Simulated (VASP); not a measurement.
Here is a VASP 6.6.1 calculation.

INCAR

```
SYSTEM = InP3
ALGO = Normal
EDIFF = 1E-6
ENCUT = 520
GGA = PE
ISIF = 2
ISMEAR = 0
LASPH = .TRUE.
LCHARG = .FALSE.
LREAL = .FALSE.
LWAVE = .FALSE.
NBANDS = 22
NELM = 60
PREC = Accurate
SIGMA = 0.1
```

The input KPOINTS:

```
k-points
0
G
  6 6 6
  0 0 0
```

Contents of POSCAR:

```
InP3
1.0
   -1.8261932718      1.8261932718      5.6263752769
    1.8261932718     -1.8261932718      5.6263752769
    1.8261932718      1.8261932718     -5.6263752769
In P
1 3
Direct
    0.0000000000      0.0000000000      0.0000000000
    0.5000000000      0.5000000000      0.0000000000
    0.2500000000      0.7500000000      0.5000000000
    0.7500000000      0.2500000000      0.5000000000
```

Potentials or basis: VASP PAW PBE potentials, release 64 (In_d, P).

The run is started by

```console
$ cat potpaw_PBE.64/In_d/POTCAR potpaw_PBE.64/P/POTCAR > POTCAR
$ mpirun -np 1 vasp_std > vasp.out
```

Question: Estimate the pressure.

Answer: 0.2 GPa.

Question: What does it give for the band gap on the k mesh?

Answer: Zero (band 14 reaches 8.67 eV, above the bottom of band 15 at 6.55 eV).

Stress tensor (GPa, compression positive):
```
0.13 0.00 0.00
0.00 0.13 0.00
0.00 0.00 0.22
```

Caveat: the k points lie up to 0.41 Å⁻¹ apart; spin-orbit coupling is left out, which moves the levels of the heavy elements.

The PBE single point behind this (4 atoms in its input) took 12 min of wall time on one MPI rank of AMD EPYC 7R13 (Zen 3). The host was shared with other jobs.
